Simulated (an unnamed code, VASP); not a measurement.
**One calculation of Ti, two programs**

The input INCAR:

```
PREC = Accurate
ENCUT = 600
EDIFF = 1E-7
ISMEAR = 0
SIGMA = 0.1
LREAL = False
LASPH = True
NELM = 60
ALGO = Fast
ISIF = 3
LWAVE = False
LCHARG = False
GGA = PE
IBRION = 2
NSW = 100
EDIFFG = -0.005
```

The input KPOINTS:

```
regular mesh
0
Gamma
  12 12 14
```

The input POSCAR:

```
Ti
1.0
    4.6000000000      0.0000000000      0.0000000000
   -2.3000000000      3.9837168574      0.0000000000
    0.0000000000      0.0000000000      2.8200000000
Ti
3
Direct
    0.0000000000      0.0000000000      0.0000000000
    0.3333333333      0.6666666667      0.5000000000
    0.6666666667      0.3333333333      0.5000000000
```

Input for the unnamed code:

```yaml
crystal:
  lattice:
    - [4.6, 0.0, 0.0]
    - [-2.3, 3.9837168574, 0.0]
    - [0.0, 0.0, 2.82]
  atoms:
    - { symbol: Ti, position: [0.0, 0.0, 0.0] }
    - { symbol: Ti, position: [0.3333333333, 0.6666666667, 0.5] }
    - { symbol: Ti, position: [0.6666666667, 0.3333333333, 0.5] }
basis:
  ecutwfc: 420
kpoints:
  mp_grid: { grid: [12, 12, 14] }
hamiltonian:
  xc: pbe
scf:
  occupations: { method: gaussian, width: 0.1 }
output:
  forces: true
  stress: true
  eigenvalues: true
relax:
  adjacent_minimum: "off"
  f_tol: 0.005
  max_steps: 80
  cell: { stress_tol: 0.05 }
```

Alike in both runs: task relaxation of cell and atoms; functional PBE; k mesh 12 × 12 × 14; occupations gaussian, width 0.1 eV; no spin polarisation.

|  | VASP | unnamed code |
| --- | --- | --- |
| version | VASP 6.6.1 | unnamed code |
| potentials or method | VASP PAW PBE potentials, release 64 (Ti_sv) | scalar-relativistic, plane waves, PAW |
| plane-wave cutoff (eV) | 600 | 420 |
| valence electrons in the cell | 36 | 36 |

```tsv
	VASP	unnamed code	unnamed code less VASP
gap on the k mesh at the Fermi level, each at its own relaxed structure (eV)	none	none	-
relaxed volume (Å³/atom)	17.11	17.14	+0.036
relaxed length of the cell vector where the two differ most in proportion (Å)	4.576	4.580	+0.0034
```

A gap of «none» marks a metal or a gap that the smearing closes.

Time and hardware:

- unnamed code: 50 s of wall time on 1 thread of an Arm Neoverse V1, started by `dft run input.yaml --threads 1 --pin off --max-ram 2560MiB --backend cpu --events-out ev --progress --plain --runs-dir out`.

Each time is that of a single run on a shared host, so it is rough. The unnamed code's time covers its whole relaxation, of 5 steps. The unnamed code was a development build.
